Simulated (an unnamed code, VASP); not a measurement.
## Si3Ge in VASP and in the unnamed code

File INCAR:

```
PREC = Accurate
ENCUT = 500
EDIFF = 1E-6
ISMEAR = 0
SIGMA = 0.1
LREAL = F
LASPH = T
NELM = 120
ALGO = Normal
ISIF = 2
LWAVE = F
LCHARG = F
GGA = PE
NBANDS = 21
GGA_COMPAT = F
```

KPOINTS

```
Automatic mesh
0
Gamma
  6 6 2
```

The input POSCAR:

```
Si3Ge
1.0
    2.8698749200      0.0000000000      0.0000000000
   -1.4349374600      2.4853845900      0.0000000000
    0.0000000000      0.0000000000      9.0950236900
Si Ge
3 1
Direct
    0.3333333300      0.6666666700      0.7500000000
    0.3333333300      0.6666666700      0.2500000000
    0.6666666700      0.3333333300      0.5000000000
    0.6666666700      0.3333333300      0.0000000000
```

Input for the unnamed code:

```yaml
crystal:
  lattice:
    - [2.86987492, 0.0, 0.0]
    - [-1.43493746, 2.48538459, 0.0]
    - [0.0, 0.0, 9.09502369]
  atoms:
    - { symbol: Si, position: [0.33333333, 0.66666667, 0.75] }
    - { symbol: Si, position: [0.33333333, 0.66666667, 0.25] }
    - { symbol: Si, position: [0.66666667, 0.33333333, 0.5] }
    - { symbol: Ge, position: [0.66666667, 0.33333333, 0.0] }
basis:
  ecutwfc: 420
kpoints:
  mp_grid: { grid: [6, 6, 2] }
hamiltonian:
  xc: pbe
scf:
  occupations: { method: gaussian, width: 0.1 }
  lower_state_search: "off"
output:
  forces: true
  stress: true
  eigenvalues: true
```

Alike in both runs: task single point; functional PBE; k mesh 6 × 6 × 2; occupations gaussian, width 0.1 eV; no spin polarisation.

```csv
,VASP,unnamed code
version,VASP 6.6.1,unnamed code
potentials or method,"VASP PAW PBE potentials, release 64 (Si, Ge_d)","scalar-relativistic, plane waves, PAW"
plane-wave cutoff (eV),500,420
valence electrons in the cell,26,26
```

The unnamed code gave:

* gap on the k mesh at the Fermi level (eV): none
* pressure (GPa): -2.1
* traceless stress, the component that is largest in VASP (GPa): 1.81
* rms of the force components (eV/Å): 0.223

**Question.** Estimate VASP's values.

**Answer.** gap on the k mesh at the Fermi level (eV): none; pressure (GPa): -2.3; traceless stress, the component that is largest in VASP (GPa): 1.81; rms of the force components (eV/Å): 0.224.

Atom by atom the forces differ by 0.001 eV/Å (rms over components). A gap of «none» marks a metal or a gap that the smearing closes. The functional is the same, so the differences come from potentials, cutoffs and numerics.

The k mesh is coarse, so the values compare programs but aren't converged.

Cost of the runs:

- unnamed code: 2.5 s of wall time on 1 thread of an Intel Xeon at 2.7 GHz, started by `dft run input.yaml --threads 1 --pin off --max-ram 2560MiB --backend cpu --events-out ev --progress --plain --runs-dir out`.

Each run was timed once on a shared host, so it is rough. A run may also have computed things that aren't shown. The unnamed code was a development build. These times show the scale of the cost.
